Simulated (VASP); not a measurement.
# SnO2 (Pnnm) in VASP: single point with LDA

Aim: the single point of SnO2 with LDA.

Everything below comes from runs of VASP 6.6.1. Logs are shortened: lines on timing, memory, paths and dates and some standing lists are left out, and cuts for length are marked.

**1. The cell of the first run**

It takes space group Pnnm (No. 58, orthorhombic). The conventional cell has a = 4.718 Å, b = 4.727 Å, c = 3.186 Å, α = 90.00°, β = 90.00°, γ = 90.00°. Sn (site symmetry 2/m) has 6 O at 2.04 to 2.05 Å within 2.7 Å. O (site symmetry m) has 3 Sn at 2.04 to 2.05 Å and 1 O at 2.59 Å within 2.7 Å.

**2. Single point, LDA**

File INCAR:

```
PREC     = Accurate       # precision mode
ENCUT    = 600            # plane-wave cutoff, eV
EDIFF    = 1E-6           # SCF threshold, eV
ISMEAR   = 0              # smearing method
SIGMA    = 0.1            # smearing width, eV
LREAL    = False          # projectors in reciprocal space
LASPH    = True           # aspherical terms in the spheres
NELM     = 120            # most SCF steps
ALGO     = Normal         # electronic algorithm
ISIF     = 2              # what is computed and relaxed
LWAVE    = False          # write WAVECAR
LCHARG   = True           # write CHGCAR
LELF     = True           # ELF
LVHAR    = True         
NBANDS   = 35             # bands
GGA_COMPAT= False
```

File KPOINTS:

```
Automatic mesh
0
Gamma
  4 4 6
```

File POSCAR:

```
SnO2
1.0
    4.7175010268      0.0000000000      0.0000000000
    0.0000000000      4.7273774135      0.0000000000
    0.0000000000      0.0000000000      3.1856355512
Sn O
2 4
Direct
    0.5000000000      0.5000000000      0.5000000000
    0.0000000000      0.0000000000      0.0000000000
    0.3042653601      0.3078601765      0.0000000000
    0.8042653601      0.1921398235      0.5000000000
    0.1957346399      0.8078601765      0.5000000000
    0.6957346399      0.6921398235      0.0000000000
```

Potentials or basis: VASP PAW LDA potentials, release 64 (Sn_d, O).

Started as:

```bash
$ cat potpaw_LDA.64/Sn_d/POTCAR potpaw_LDA.64/O/POTCAR > POTCAR
$ mpirun -np 1 vasp_std > vasp.out
```

OUTCAR:

```text
PREC = Accurate
   ENCUT = 600
   EDIFF = 1E-6
   ISMEAR = 0
   LREAL = False
   LASPH = True
   NELM = 120
   ISIF = 2

 ion  position               nearest neighbor table
   1  0.500  0.500  0.500-   4 2.04   5 2.04   3 2.05   6 2.05   3 2.05   6 2.05   2 3.70   2 3.70
                             2 3.70   2 3.70   2 3.70   2 3.70   2 3.70   2 3.70
   2  0.000  0.000  0.000-   3 2.04   6 2.04   5 2.05   4 2.05   4 2.05   5 2.05   1 3.70   1 3.70
                             1 3.70   1 3.70   1 3.70   1 3.70   1 3.70   1 3.70
   3  0.304  0.308  0.000-   2 2.04   1 2.05   1 2.05
   4  0.804  0.192  0.500-   1 2.04   2 2.05   2 2.05
   5  0.196  0.808  0.500-   1 2.04   2 2.05   2 2.05
   6  0.696  0.692  0.000-   2 2.04   1 2.05   1 2.05

  LATTYP: Found a simple orthorhombic cell.
 ALAT       =     3.1856355512
 B/A-ratio  =     1.4808665181
 C/A-ratio  =     1.4839668058

  Lattice vectors:

 A1 = (   0.0000000000,   0.0000000000,   3.1856355512)
 A2 = (   4.7175010268,   0.0000000000,   0.0000000000)
 A3 = (   0.0000000000,   4.7273774135,   0.0000000000)

Analysis of symmetry for initial positions (statically):
=====================================================================
 Subroutine PRICEL returns:
 Original cell was already a primitive cell.

 Routine SETGRP: Setting up the symmetry group for a
 simple orthorhombic supercell.

 Subroutine GETGRP returns: Found  8 space group operations
 (whereof  4 operations were pure point group operations)
 out of a pool of  8 trial point group operations.

The static configuration has the point symmetry C_2h.
 The point group associated with its full space group is D_2h.

Analysis of symmetry for dynamics (positions and initial velocities):
=====================================================================
 Subroutine PRICEL returns:
 Original cell was already a primitive cell.

 Routine SETGRP: Setting up the symmetry group for a
 simple orthorhombic supercell.

 Subroutine GETGRP returns: Found  8 space group operations
 (whereof  4 operations were pure point group operations)
 out of a pool of  8 trial point group operations.

The dynamic configuration has the point symmetry C_2h.
 The point group associated with its full space group is D_2h.

 Subroutine INISYM returns: Found  8 space group operations
 (whereof  4 operations are pure point group operations),
 and found     1 'primitive' translations

----------------------------------------------------------------------------------------

                                     Primitive cell

  volume of cell :      71.0442

  direct lattice vectors                    reciprocal lattice vectors
     4.717501027  0.000000000  0.000000000     0.211976636  0.000000000  0.000000000
     0.000000000  4.727377414  0.000000000     0.000000000  0.211533777  0.000000000
     0.000000000  0.000000000  3.185635551     0.000000000  0.000000000  0.313909104

  length of vectors
     4.717501027  4.727377414  3.185635551     0.211976636  0.211533777  0.313909104

  position of ions in fractional coordinates (direct lattice)
     0.500000000  0.500000000  0.500000000
     0.000000000  0.000000000  0.000000000
     0.304265360  0.307860177  0.000000000
     0.804265360  0.192139823  0.500000000
     0.195734640  0.807860177  0.500000000
     0.695734640  0.692139823  0.000000000

  ion indices of the primitive-cell ions
   primitive index   ion index
                 1           1
                 2           2
                 3           3
                 4           4
                 5           5
                 6           6

----------------------------------------------------------------------------------------

 KPOINTS: Automatic mesh

Automatic generation of k-mesh.
 Grid dimensions read from file:
 generate k-points for:    4    4    6

 Generating k-lattice:

  Cartesian coordinates                     Fractional coordinates (reciprocal lattice)
     0.052994159  0.000000000  0.000000000     0.250000000  0.000000000  0.000000000
     0.000000000  0.052883444  0.000000000     0.000000000  0.250000000  0.000000000
     0.000000000  0.000000000  0.052318184     0.000000000  0.000000000  0.166666667

  Length of vectors
     0.052994159  0.052883444  0.052318184

  Shift w.r.t. Gamma in fractional coordinates (k-lattice)
     0.000000000  0.000000000  0.000000000

 Subroutine IBZKPT returns following result:
 ===========================================

 Found     36 irreducible k-points:

 Following reciprocal coordinates:
            Coordinates               Weight
  0.000000  0.000000  0.000000      1.000000
  0.250000  0.000000  0.000000      2.000000
  0.500000  0.000000  0.000000      1.000000
  0.000000  0.250000  0.000000      2.000000
  0.250000  0.250000  0.000000      4.000000
  0.500000  0.250000  0.000000      2.000000
[... 16 lines left out ...]
  0.250000  0.250000  0.333333      8.000000
  0.500000  0.250000  0.333333      4.000000
 [... further k-points ...]
   k-points           NKPTS =     36   k-points in BZ     NKDIM =     36   number of bands    NBANDS=     35
   number of dos      NEDOS =    301   number of ions     NIONS =      6
   total plane-waves  NPLWV =  44800
   dimension x,y,z NGX =    40 NGY =   40 NGZ =   28
   dimension x,y,z NGXF=    80 NGYF=   80 NGZF=   56
   ions per type =               2   4
   NGX,Y,Z   is equivalent  to a cutoff of  14.10, 14.07, 14.61 a.u.
   NGXF,Y,Z  is equivalent  to a cutoff of  28.19, 28.13, 29.22 a.u.
 SYSTEM =  unknown system
   PREC   = accura    normal or accurate (medium, high low for compatibility)
   ISTART =      0    job   : 0-new  1-cont  2-samecut
   ICHARG =      2    charge: 1-file 2-atom 10-const
   ISPIN  =      1    spin polarized calculation?
   LNONCOLLINEAR =      F non collinear calculations
   LSORBIT =      F    spin-orbit coupling
   LASPH  =      T    aspherical Exc in radial PAW
   ENCUT  =  600.0 eV  44.10 Ry    6.64 a.u.   9.42  9.44  6.36*2*pi/ulx,y,z
   NELM   =    120;   NELMIN=  2; NELMDL= -5     # of ELM steps
   EDIFF  = 0.1E-05   stopping-criterion for ELM
   LREAL  =      F    real-space projection
   EDIFFG = 0.1E-04   stopping-criterion for IOM
   NSW    =      0    number of steps for IOM
   IBRION =     -1    ionic relax: 0-MD 1-quasi-New 2-CG
   NFREE  =      0    steps in history (QN), initial steepest desc. (CG)
   ISIF   =      2    stress and relaxation
   ISYM   =      2    0-nonsym 1-usesym 2-fastsym
   POTIM  = 0.5000    time-step for ionic-motion
   TEBEG  =    0.0;   TEEND  =   0.0 temperature during run
   PSTRESS=    0.0 pullay stress
   NELECT =      52.0000    total number of electrons
   NUPDOWN=      -1.0000    fix difference up-down
   EMIN   =  10.00;   EMAX   =-10.00  energy-range for DOS
   EFERMI =   0.00;   METHOD = LEGACY
   ISMEAR =     0;   SIGMA  =   0.10  broadening in eV -4-tet -1-fermi 0-gaus
   EFERMI_NEDOS =   21; number of points for ismear=-14 and -15
   IALGO  =     38    algorithm
   IMIX   =      4    mixing-type and parameters
     AMIX     =   0.40;   BMIX     =  1.00
     AMIX_MAG =   1.60;   BMIX_MAG =  1.00
  volume/ion in A,a.u.               =      11.84        79.90
  Fermi-wavevector in a.u.,A,eV,Ry     =   1.475366  2.788038 29.615874  2.176705
  Thomas-Fermi vector in A             =   2.590024
   LORBIT       =      0    0 simple, 1 ext, 2 COOP (PROOUT), +10 PAW based schemes
   GGA     = CA    functional components
   LHFCALC =     F    Hartree Fock is set to
   AEXX    =    0.0000 exact exchange contribution
   IVDW    =     0    specifies the selected vdW correction
   LEPSILON=     F    determine dielectric tensor
   LRPA    =     F    only Hartree local field effects (RPA)
 non-spin polarized calculation
 Gauss-broadening in eV      SIGMA  =   0.10
  energy-cutoff  :      600.00
  volume of cell :       71.04
 maximum number of plane-waves:      2397
 NGX is ok and might be reduce to    40

 number of electron      51.9999996 magnetization

 Free energy of the ion-electron system (eV)
  ---------------------------------------------------
  ext. energy  EPLUGINS =         0.00000000
  ---------------------------------------------------
  free energy    TOTEN  =       -42.28815214 eV

  energy without entropy =      -42.28815214  energy(sigma->0) =      -42.28815214

 E-fermi :   6.3932     XC(G=0): -11.8380

 val. band max:        5.9485582625   @ k =   0.0000   0.0000   0.0000
 cond. band min:       7.1684104121   @ k =   0.0000   0.0000   0.0000
 fundamental gap:      1.2198521497
 Fermi energy:         6.3931588377

 k-point     1 :       0.0000    0.0000    0.0000
  band No.  band energies     occupation
      1     -15.0712      2.00000
      2     -14.2908      2.00000
      3     -14.0097      2.00000
      4     -13.9908      2.00000
      5     -13.9902      2.00000
      6     -13.9102      2.00000
[... 27 lines left out ...]
     34      17.9653      0.00000
     35      18.3376      0.00000

 k-point     2 :       0.2500    0.0000    0.0000
  band No.  band energies     occupation
      1     -14.9754      2.00000
      2     -14.4063      2.00000
      3     -14.0088      2.00000
      4     -13.9867      2.00000
      5     -13.9860      2.00000
      6     -13.9718      2.00000
[... 27 lines left out ...]
     34      17.9375      0.00000
     35      18.2734      0.00000

 k-point     3 :       0.5000    0.0000    0.0000
  band No.  band energies     occupation
      1     -14.7131      2.00000
      2     -14.7131      2.00000
      3     -14.0043      2.00000
      4     -14.0043      2.00000
      5     -13.9820      2.00000
      6     -13.9820      2.00000
[... 27 lines left out ...]
     34      18.1647      0.00000
     35      18.3178      0.00000

 k-point     4 :       0.0000    0.2500    0.0000
  band No.  band energies     occupation
      1     -14.9755      2.00000
      2     -14.4064      2.00000
      3     -14.0089      2.00000
      4     -13.9865      2.00000
      5     -13.9862      2.00000
      6     -13.9718      2.00000
[... 27 lines left out ...]
     34      17.8918      0.00000
     35      18.2533      0.00000

 k-point     5 :       0.2500    0.2500    0.0000
  band No.  band energies     occupation
      1     -14.9264      2.00000
      2     -14.5291      2.00000
      3     -14.0046      2.00000
      4     -13.9919      2.00000
      5     -13.9820      2.00000
      6     -13.9808      2.00000
[... 638 lines left out ...]
 k-point    22 :       0.0000    0.2500    0.3333
  band No.  band energies     occupation
      1     -14.8163      2.00000
      2     -14.7447      2.00000
      3     -14.3500      2.00000
      4     -14.0200      2.00000
      5     -13.8464      2.00000
      6     -13.8313      2.00000
[... 27 lines left out ...]
     34      17.7138      0.00000
     35      18.1510      0.00000

 k-point    23 :       0.2500    0.2500    0.3333
  band No.  band energies     occupation
      1     -14.8599      2.00000
      2     -14.6344      2.00000
      3     -14.4529      2.00000
      4     -14.0280      2.00000
      5     -13.8508      2.00000
      6     -13.8216      2.00000
[... 27 lines left out ...]
     34      17.9098      0.00000
     35      18.2860      0.00000

 k-point    24 :       0.5000    0.2500    0.3333
  band No.  band energies     occupation
      1     -14.7812      2.00000
      2     -14.7812      2.00000
      3     -14.2358      2.00000
      4     -14.2358      2.00000
      5     -13.8386      2.00000
      6     -13.8386      2.00000
[... 27 lines left out ...]
     34      17.4241      0.00000
     35      18.4163      0.00000

 [... further k-points ...]

------------------------ aborting loop because EDIFF is reached ----------------------------------------

  FORCE on cell =-STRESS in cart. coord.  units (eV):
  Direction    XX          YY          ZZ          XY          YZ          ZX
  --------------------------------------------------------------------------------------
  -------------------------------------------------------------------------------------
  Total        0.4173650      0.4046800      0.7984690     -0.0000000      0.0000000      0.0000000
  in kB        9.4123535      9.1262844     18.0069554     -0.0000000      0.0000000      0.0000000
  external PRESSURE =      12.1818644 kB  Pullay stress =       0.0000000 kB

 VOLUME and BASIS-vectors are now :
 -----------------------------------------------------------------------------
  energy-cutoff  :      600.00
  volume of cell :       71.04
      direct lattice vectors                 reciprocal lattice vectors
     4.717501027  0.000000000  0.000000000     0.211976636  0.000000000  0.000000000
     0.000000000  4.727377414  0.000000000     0.000000000  0.211533777  0.000000000
     0.000000000  0.000000000  3.185635551     0.000000000  0.000000000  0.313909104

 POSITION                                       TOTAL-FORCE (eV/Angst)
 -----------------------------------------------------------------------------------
      2.35875      2.36369      1.59282         0.000000      0.000000      0.000000
      0.00000      0.00000      0.00000         0.000000      0.000000      0.000000
      1.43537      1.45537      0.00000        -0.018084     -0.025308     -0.000000
      3.79412      0.90832      1.59282        -0.018084      0.025308     -0.000000
      0.92338      3.81906      1.59282         0.018084     -0.025308      0.000000
      3.28213      3.27201      0.00000         0.018084      0.025308      0.000000
 -----------------------------------------------------------------------------------
    total drift:                                0.000000     -0.000000     -0.000000

  FREE ENERGIE OF THE ION-ELECTRON SYSTEM (eV)
  ---------------------------------------------------
  free  energy   TOTEN  =       -42.2881521385 eV

  energy  without entropy=      -42.2881521385  energy(sigma->0) =      -42.28815214
```

Run time: 2.1 min. Hardware: 1 thread of Intel Xeon 8481C, shared host; peak memory 0.22 GiB.

What came out:

| Item | Value |
| --- | --- |
| Free energy | -42.2882 eV |
| Pressure | 1.2 GPa |
| Largest force | 0.031 eV/Å |
| Band gap on the k mesh | 1.22 eV |

Forces on the atoms (eV/Å):
```
Sn   0.000  0.000  0.000
Sn   0.000  0.000  0.000
O   -0.018 -0.025  0.000
O   -0.018  0.025  0.000
O    0.018 -0.025  0.000
O    0.018  0.025  0.000
```

Caveat: spin-orbit coupling is left out, which moves the levels of the heavy elements.
